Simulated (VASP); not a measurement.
# ZnSe (F-43m) in VASP: vibrations by perturbation theory with LDA

Aim: the vibrations by perturbation theory of ZnSe with LDA.

Everything below comes from runs of VASP 6.6.1. Logs are shortened: lines on timing, memory, paths and dates and some standing lists are left out, and cuts for length are marked.

## 1. The cell of the first run

It takes space group F-43m (No. 216, cubic). The conventional cell has a = 5.567 Å, b = 5.567 Å, c = 5.567 Å, α = 90.00°, β = 90.00°, γ = 90.00°. Zn (site symmetry -43m) has 4 Se at 2.41 Å within 3.2 Å. Se (site symmetry -43m) has 4 Zn at 2.41 Å within 3.2 Å.

## 2. Vibrations by perturbation theory, LDA

Contents of INCAR:

```
SYSTEM = ZnSe
  PREC = Accurate
  ENCUT = 500
  EDIFF = 1E-8
  ISMEAR = 0
  SIGMA = 0.05
  LREAL = .False.
  LASPH = .True.
  NELM = 120
  ALGO = Normal
  ISIF = 2
  LWAVE = .False.
  LCHARG = .False.
  IBRION = 8
  NSW = 1
  GGA_COMPAT = .False.
```

Contents of KPOINTS:

```
regular mesh
0
Gamma
  8 8 8
  0 0 0
```

Contents of POSCAR:

```
ZnSe
1.0
    0.0000000000      2.7836096652      2.7836096652
    2.7836096652      0.0000000000      2.7836096652
    2.7836096652      2.7836096652      0.0000000000
Zn Se
1 1
Direct
    0.0000000000      0.0000000000      0.0000000000
    0.7500000000      0.7500000000      0.7500000000
```

Potentials or basis: VASP PAW LDA potentials, release 64 (Zn, Se).

Launch:

```sh
$ cat potpaw_LDA.64/Zn/POTCAR potpaw_LDA.64/Se/POTCAR > POTCAR
$ mpirun -np 1 vasp_std > vasp.out
```

OUTCAR:

```text
SYSTEM = ZnSe
   PREC = Accurate
   ENCUT = 500
   EDIFF = 1E-8
   ISMEAR = 0
   LREAL = .False.
   LASPH = .True.
   NELM = 120
   ISIF = 2
   IBRION = 8
   NSW = 1

 ion  position               nearest neighbor table
   1  0.000  0.000  0.000-   2 2.41   2 2.41   2 2.41   2 2.41
   2  0.750  0.750  0.750-   1 2.41   1 2.41   1 2.41   1 2.41

  LATTYP: Found a face centered cubic cell.
 ALAT       =     5.5672193304

  Lattice vectors:

 A1 = (   0.0000000000,   2.7836096652,   2.7836096652)
 A2 = (   2.7836096652,   0.0000000000,   2.7836096652)
 A3 = (   2.7836096652,   2.7836096652,   0.0000000000)

Analysis of symmetry for initial positions (statically):
=====================================================================
 Subroutine PRICEL returns:
 Original cell was already a primitive cell.

 Routine SETGRP: Setting up the symmetry group for a
 face centered cubic supercell.

 Subroutine GETGRP returns: Found 24 space group operations
 (whereof 24 operations were pure point group operations)
 out of a pool of 48 trial point group operations.

The static configuration has the point symmetry T_d .

Analysis of symmetry for dynamics (positions and initial velocities):
=====================================================================
 Subroutine PRICEL returns:
 Original cell was already a primitive cell.

 Routine SETGRP: Setting up the symmetry group for a
 face centered cubic supercell.

 Subroutine GETGRP returns: Found 24 space group operations
 (whereof 24 operations were pure point group operations)
 out of a pool of 48 trial point group operations.

The dynamic configuration has the point symmetry T_d .

 Subroutine INISYM returns: Found 24 space group operations
 (whereof 24 operations are pure point group operations),
 and found     1 'primitive' translations

[... 546 lines left out ...]
  external PRESSURE =       3.7849537 kB  Pullay stress =       0.0000000 kB

 VOLUME and BASIS-vectors are now :
 -----------------------------------------------------------------------------
  energy-cutoff  :      500.00
  volume of cell :       43.14
      direct lattice vectors                 reciprocal lattice vectors
     0.000000000  2.783609665  2.783609665    -0.179622885  0.179622885  0.179622885
     2.783609665  0.000000000  2.783609665     0.179622885 -0.179622885  0.179622885
     2.783609665  2.783609665  0.000000000     0.179622885  0.179622885 -0.179622885

 POSITION                                       TOTAL-FORCE (eV/Angst)
 -----------------------------------------------------------------------------------
      0.00000      0.00000      0.00000         0.000000      0.000000      0.000000
      4.17541      4.17541      4.17541        -0.000000     -0.000000     -0.000000
 -----------------------------------------------------------------------------------
    total drift:                                0.000000      0.000000     -0.000000

  FREE ENERGIE OF THE ION-ELECTRON SYSTEM (eV)
  ---------------------------------------------------
  free  energy   TOTEN  =        -7.3716512881 eV

  energy  without entropy=       -7.3716512881  energy(sigma->0) =       -7.37165129

[... ionic steps 2 to 3 ...]

--------------------------------------- Ionic step        4  -------------------------------------------

------------------------ aborting loop because EDIFF is reached ----------------------------------------

[... ionic steps 5 to 6 ...]

--------------------------------------- Ionic step        7  -------------------------------------------

 Free energy of the ion-electron system (eV)
  ---------------------------------------------------
  ---------------------------------------------------
  free energy    TOTEN  =        -0.08237802 eV

  energy without entropy =       -0.08237802

------------------------ aborting loop because EDIFF is reached ----------------------------------------

 INTERNAL STRAIN TENSOR  FOR ION    2  DIRECTION 1   (eV/Angst):
 -----------------------------------------------------------------------------
    -0.02167  0.00000  0.00000
     0.00000  0.01687  6.29955
     0.00000  6.29955  0.01687

 INTERNAL STRAIN TENSOR FOR ION    2 for displacements in x,y,z  (eV/Angst):
          X           Y           Z          XY          YZ          ZX
  --------------------------------------------------------------------------------
  x    -0.00000     0.00000     0.00000     0.00000     6.29955     0.00000
  y     0.00000     0.00000     0.00000     0.00000     0.00000     6.29955
  z     0.00000     0.00000    -0.00000     6.29955     0.00000     0.00000

 SECOND DERIVATIVES (NOT SYMMETRIZED)
 ------------------------------------
               1X          1Y          1Z          2X          2Y          2Z
  1X    -6.301020    0.000000    0.000000    6.301020    0.000000    0.000000
  1Y     0.000000   -6.301020    0.000000    0.000000    6.301020    0.000000
  1Z     0.000000    0.000000   -6.301020    0.000000    0.000000    6.301020
  2X     6.378431    0.000000    0.000000   -6.378431    0.000000    0.000000
  2Y     0.000000    6.378431    0.000000    0.000000   -6.378431    0.000000
  2Z     0.000000    0.000000    6.378431    0.000000    0.000000   -6.378431

 Eigenvectors and eigenvalues of the dynamical matrix
 ----------------------------------------------------

   1 f  =    6.579796 THz    41.342081 2PiTHz  219.478386 cm-1    27.211840 meV
             X         Y         Z           dx          dy          dz
      0.000000  0.000000  0.000000     0.000000    0.737547    0.000000
      4.175414  4.175414  4.175414     0.000000   -0.675296    0.000000
[... 21 lines left out ...]
   6 f/i=    0.020008 THz     0.125714 2PiTHz    0.667396 cm-1     0.082746 meV
             X         Y         Z           dx          dy          dz
      0.000000  0.000000  0.000000     0.000000    0.000000   -0.675296
      4.175414  4.175414  4.175414     0.000000    0.000000   -0.737547

--------------------------------------------------------------------------------------------------------

 ELASTIC MODULI CONTR FROM IONIC RELAXATION (kBar)
 Direction    XX          YY          ZZ          XY          YZ          ZX
 --------------------------------------------------------------------------------
 XX          -0.0000      0.0000      0.0000     -0.0000      0.0000     -0.0000
 YY           0.0000     -0.0000     -0.0000     -0.0000     -0.0000     -0.0000
 ZZ           0.0000     -0.0000     -0.0000      0.0000     -0.0000     -0.0000
 XY          -0.0000     -0.0000      0.0000   -232.8926     -0.0000      0.0000
 YZ           0.0000     -0.0000     -0.0000     -0.0000   -232.8926      0.0000
 ZX          -0.0000     -0.0000     -0.0000      0.0000      0.0000   -232.8926
 --------------------------------------------------------------------------------
```

Run time: 2.2 min. Hardware: 1 thread of Intel Xeon 8481C, shared host; peak memory 0.27 GiB.

Results:

```
Highest phonon frequency at Γ, LO-TO splitting left out : 219 cm⁻¹
```

Phonon frequencies in cm⁻¹ (negative: imaginary):
| q point | frequencies |
| --- | --- |
| (0.000, 0.000, 0.000) | -1 -1 -1 219 219 219 |
